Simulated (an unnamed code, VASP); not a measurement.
## One calculation of Ag5Sn2Sb3, two programs

```
CELL_PARAMETERS angstrom
-5.46025 4.63952 -1.11423
-5.90502 -0.96182 6.43103
1.37535 5.29422 6.64096
ATOMIC_POSITIONS crystal
Ag 0.93994 0.99279 0.85653
Ag 0.54745 0.57694 0.99437
Ag 0.20891 0.10973 0.19334
Ag 0.37327 0.32766 0.31266
Ag 0.09970 0.16058 0.52688
Ag 0.92575 0.94303 0.47186
Ag 0.62492 0.64059 0.59501
Ag 0.23797 0.78806 0.70780
Ag 0.84565 0.71567 0.79136
Ag 0.85223 0.35300 0.86866
Sn 0.72173 0.66356 0.23498
Sn 0.04990 0.49742 0.52389
Sn 0.61636 0.27209 0.69701
Sn 0.33819 0.91965 0.96027
Sb 0.64943 0.04586 0.11922
Sb 0.13481 0.60983 0.04737
Sb 0.77971 0.27004 0.23659
Sb 0.29704 0.73731 0.40110
Sb 0.52640 0.01161 0.60332
Sb 0.23269 0.37056 0.87185
```

Alike in both runs: task single point; functional r2SCAN; k mesh 3 × 3 × 4; occupations gaussian, width 0.1 eV; no spin polarisation.

```csv
,VASP,unnamed code
version,VASP 6.6.1,unnamed code
potentials or method,"VASP PAW PBE potentials, release 64 (Ag, Sn_d, Sb)","scalar-relativistic, plane waves, PAW"
plane-wave cutoff (eV),520,500
valence electrons in the cell,196,336
```

|  | VASP | unnamed code | unnamed code less VASP |
| --- | --- | --- | --- |
| gap on the k mesh at the Fermi level (eV) | none | none | - |
| pressure (GPa) | 0.3 | 0.3 | +0.02 |
| traceless stress, the component that is largest in VASP (GPa) | -0.29 | -0.26 | +0.032 |
| rms of the force components (eV/Å) | 0.101 | 0.099 | -0.0014 |

VASP's potentials were made for PBE, not for r2SCAN. Atom by atom the forces differ by 0.007 eV/Å (rms over components). A gap of «none» marks a metal or a gap that the smearing closes. With one functional, cell and mesh, what is left measures potentials, basis and numerics. VASP's potentials hold 196 valence electrons a cell and the unnamed code's 336, so a difference there can come from the potentials and not from the codes.

Spin-orbit coupling is off throughout.

Run times:

|  | VASP | unnamed code |
| --- | --- | --- |
| wall time | not given | 244 s |
| run on | 1 MPI rank | 4 threads |
| processor | AMD EPYC 7R13 (Zen 3) | Intel Xeon at 2.5 GHz (Skylake/Cascade Lake) |
| GPUs | 1 NVIDIA H100 GPU | none |
| launch command | `mpirun -np 1 vasp_std > vasp.out` | `dft run input.yaml --threads 4 --pin off --max-ram 9216MiB --backend cpu --events-out ev --progress --plain --runs-dir out` |

Each time is that of a single run on a shared host, so it is rough. A time includes anything else that the run computed. The unnamed code was a development build.
